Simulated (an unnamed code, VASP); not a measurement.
# Be3CdS2 in VASP and in the unnamed code

```
CELL_PARAMETERS angstrom
2.66456 -5.34945 0.00000
2.66456 5.34945 0.00000
0.00000 0.00000 3.27899
ATOMIC_POSITIONS crystal
Be 0.17794 0.82206 0.50000
Be 0.82206 0.17794 0.50000
Be 0.50000 0.50000 0.00000
Cd 0.00000 0.00000 0.00000
S 0.63529 0.36471 0.50000
S 0.36471 0.63529 0.50000
```

Change from the starting cell: species swapped into the Li2CeO3 type (Cmmm, No. 65).

Alike in both runs: task relaxation of cell and atoms; functional PBE; k mesh 8 × 8 × 12; occupations gaussian, width 0.1 eV; no spin polarisation.

|  | VASP | unnamed code |
| --- | --- | --- |
| version | VASP 6.6.1 | unnamed code |
| potentials or method | VASP PAW PBE potentials, release 64 (Be, Cd, S) | scalar-relativistic, plane waves, PAW |
| plane-wave cutoff (eV) | 600 | 420 |
| valence electrons in the cell | 30 | 38 |

|  | VASP | unnamed code | unnamed code less VASP |
| --- | --- | --- | --- |
| gap on the k mesh at the Fermi level, each at its own relaxed structure (eV) | none | none | - |
| relaxed volume (Å³/atom) | 16.03 | 16.00 | -0.029 |
| relaxed length of the cell vector where the two differ most in proportion (Å) | 6.054 | 6.050 | -0.0037 |

A gap of «none» marks a metal or a gap that the smearing closes. VASP's potentials hold 30 valence electrons a cell and the unnamed code's 38, so a difference there can come from the potentials and not from the codes.

Run times:

- unnamed code: 123 s of wall time on 1 thread of an Intel Xeon at 2.7 GHz, started by `dft run input.yaml --threads 1 --pin off --max-ram 2560MiB --backend cpu --events-out ev --progress --plain --runs-dir out`.

Each run was timed once on a host shared with other jobs, which can slow it. The unnamed code's time covers its whole relaxation, of 8 steps. The unnamed code was a development build.
